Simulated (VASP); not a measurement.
Wanted: the native input for a VASP 6.6.1 run.

* Task: single point
* Functional: PBE
* Potentials or basis: VASP PAW PBE potentials, release 64 (Cs_sv, Rh_pv, C)
* Cutoff: 520 eV
* k mesh: 12 × 12 × 6
* Occupations: gaussian, width 0.1 eV
* Spin: no spin polarisation
* Dipole correction: no
* Further INCAR settings: ALGO = Fast; EDIFF = 1e-06; NBANDS = 26

The structure of Cs2RhC lies in POSCAR:

```
Cs2RhC
1.0
    3.4531002651      0.0000000000      0.0000000000
    0.0000000000      3.4531002651      0.0000000000
    0.0000000000      0.0000000000      9.1948734730
Cs Rh C
2 1 1
Direct
    0.5000000000      0.5000000000      0.2729963397
    0.5000000000      0.5000000000      0.7270036603
    0.0000000000      0.0000000000      0.0000000000
    0.0000000000      0.0000000000      0.5000000000
```

The cell was built from a structure type or drawn by symmetry, and may not be a known phase.

The input as run:

INCAR

```
SYSTEM = Cs2RhC
  PREC = Accurate
  ENCUT = 520
  EDIFF = 1E-6
  ISMEAR = 0
  SIGMA = 0.1
  LREAL = .False.
  LASPH = .True.
  NELM = 100
  ALGO = Fast
  ISIF = 2
  LWAVE = .False.
  LCHARG = .False.
  GGA = PE
  NBANDS = 26
```

KPOINTS

```
Automatic mesh
0
Gamma
  12 12 6
  0 0 0
```

Potentials or basis: VASP PAW PBE potentials, release 64 (Cs_sv, Rh_pv, C).

Command:

```sh
$ cat potpaw_PBE.64/Cs_sv/POTCAR potpaw_PBE.64/Rh_pv/POTCAR potpaw_PBE.64/C/POTCAR > POTCAR
$ mpirun -np 1 vasp_std > vasp.out
```

It gave:

- Pressure: 0.3 GPa
- Largest force: 0.011 eV/Å
- Band gap on the k mesh: zero (an odd number of electrons rules out a gap without spin polarisation)

Caveat: spin-orbit coupling is left out, which moves the levels of the heavy elements.

It took 5.3 min on 1 thread of Intel(R) Xeon(R) Platinum 8488C (Sapphire Rapids) (shared host), peak memory 0.45 GiB.
